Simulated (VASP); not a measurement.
The system is MgZr2O3.

```
CELL_PARAMETERS angstrom
2.56380 1.48021 3.65489
-2.56380 1.48021 3.65489
0.00000 -2.96042 3.65489
ATOMIC_POSITIONS crystal
Mg 0.00000 0.00000 0.00000
Zr 0.66707 0.66707 0.66707
Zr 0.33293 0.33293 0.33293
O 0.50000 0.50000 0.50000
O 0.13691 0.13691 0.13691
O 0.86309 0.86309 0.86309
```

The cell was generated, and may not be a known phase.

* Program: VASP 6.6.1
* Task: relaxation of cell and atoms
* Functional: PBE
* Potentials or basis: VASP PAW PBE potentials, release 64 (Mg, Zr_sv, O)
* Cutoff: 600 eV
* k mesh: 3 × 3 × 3
* Occupations: gaussian, width 0.15 eV
* Spin: no spin polarisation

At the start: pressure 49.0 GPa; volume 13.87 Å³/atom.

**Question.** Where does the relaxation end?

**Answer.** Over 16 steps the energy falls by 1062.9 meV/atom and the volume is 20.40 Å³/atom (+47.1 %); space group R-3m (No. 166, to 0.1 Å) before and after.

The path:
```tsv
step	energy change (eV)	largest force (eV/Å)	pressure (GPa)	volume (Å³)
1	0.0000	14.7705	49.04	83.22
2	0.8490	3.5240	-2.77	142.03
3	-0.5265	0.9863	-4.84	130.30
4	-1.3217	0.5347	-5.63	122.42
5	-3.7280	0.4975	-1.33	101.89
6	-4.6311	0.2360	9.65	92.33
7	-4.6312	0.2421	12.65	90.86
8	-4.6391	0.1343	11.20	91.54
9	-5.9966	1.4745	7.69	106.41
10	-6.0383	3.0054	8.09	116.12
11	-6.2602	0.1221	-4.38	132.45
12	-6.3351	0.7578	-0.77	126.61
13	-6.3655	0.3788	-0.38	124.63
14	-6.3771	0.0632	0.12	122.48
15	-6.3771	0.0790	0.14	122.40
16	-6.3776	0.0662	-0.22	122.40
```

Final structure:
```cif
data_structure
_symmetry_space_group_name_H-M 'P 1'
_symmetry_Int_Tables_number 1
_cell_length_a 5.2072
_cell_length_b 5.2072
_cell_length_c 5.2072
_cell_angle_alpha 71.024
_cell_angle_beta 71.024
_cell_angle_gamma 71.024
_cell_volume 122.40
loop_
_atom_site_label
_atom_site_type_symbol
_atom_site_fract_x
_atom_site_fract_y
_atom_site_fract_z
_atom_site_occupancy
Mg1 Mg 0.00000 0.00000 0.00000 1
Zr1 Zr 0.67246 0.67246 0.67246 1
Zr2 Zr 0.32754 0.32754 0.32754 1
O1 O 0.50000 0.50000 0.50000 1
O2 O 0.16171 0.16171 0.16171 1
O3 O 0.83829 0.83829 0.83829 1
```

Caveat: the k points lie up to 0.44 Å⁻¹ apart in the final cell, too coarse for converged energies and pressures of a metal; the volume moved by over 15 % at a fixed basis, so the end points are rough; the relaxation stopped at a loose force limit of 0.08 eV/Å, so its end isn't a converged minimum.

The PBE cell relaxation behind this (6 atoms in its input) took 15 min of wall time on one MPI rank of Intel Xeon 8259CL. Command: `mpirun -np 1 vasp_std > vasp.out`. The host was shared, so the time is rough.
